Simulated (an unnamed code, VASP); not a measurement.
## InGa3N4: VASP beside the unnamed code

```xyz
8
Lattice="3.0905 0.0000 0.0000 0.0000 4.4206 0.0000 0.0000 0.0000 6.2211" Properties=species:S:1:pos:R:3 pbc="T T T"
In    0.0000    2.2103    3.1105
Ga    0.0000    2.2103    0.0000
Ga    1.5452    0.0000    1.4927
Ga    1.5452    0.0000    4.7284
N     0.0000    0.0000    0.0000
N     1.5452    2.2103    1.4243
N     0.0000    0.0000    3.1105
N     1.5452    2.2103    4.7968
```

Alike in both runs: functional PBE; k mesh 12 × 8 × 6; occupations gaussian, width 0.1 eV; no spin polarisation.

The unnamed code relaxed the structure, and its values are those at the end. VASP's run is a single point on that final structure, the one shown.

|  | VASP | unnamed code |
| --- | --- | --- |
| version | VASP 6.6.1 | unnamed code |
| potentials or method | VASP PAW PBE potentials, release 64 (In_d, Ga_d, N), cutoff 520 eV | scalar-relativistic, plane waves, PAW |
| valence electrons in the cell | 72 | 72 |

The unnamed code gave:

| Property | Result |
| --- | --- |
| gap on the k mesh at the Fermi level (eV) | none |
| pressure (GPa) | 0.0 |
| rms of the force components (eV/Å) | 0.001 |

Question: What did VASP give for the same quantities?

Answer: gap on the k mesh at the Fermi level (eV): none; pressure (GPa): 0.5; rms of the force components (eV/Å): 0.005.

A gap of «none» marks a metal or a gap that the smearing closes. With one functional, cell and mesh, what is left measures potentials, basis and numerics.

Time and hardware:

|  | VASP | unnamed code |
| --- | --- | --- |
| wall time | not given | 156 s |
| run on | 1 core | 1 thread |
| processor | Intel Xeon Platinum 8488C (Sapphire Rapids) | Intel Xeon Platinum 8259CL (Skylake/Cascade Lake) |
| launch command | `mpirun -np 1 vasp_std > vasp.out` | `dft run input.yaml --threads 1 --pin off --max-ram 2560MiB --backend cpu --events-out ev --progress --plain --runs-dir out` |

Each run was timed once on a host shared with other jobs, which can slow it. The unnamed code's time covers its whole relaxation, of 5 steps. The unnamed code was a development build.
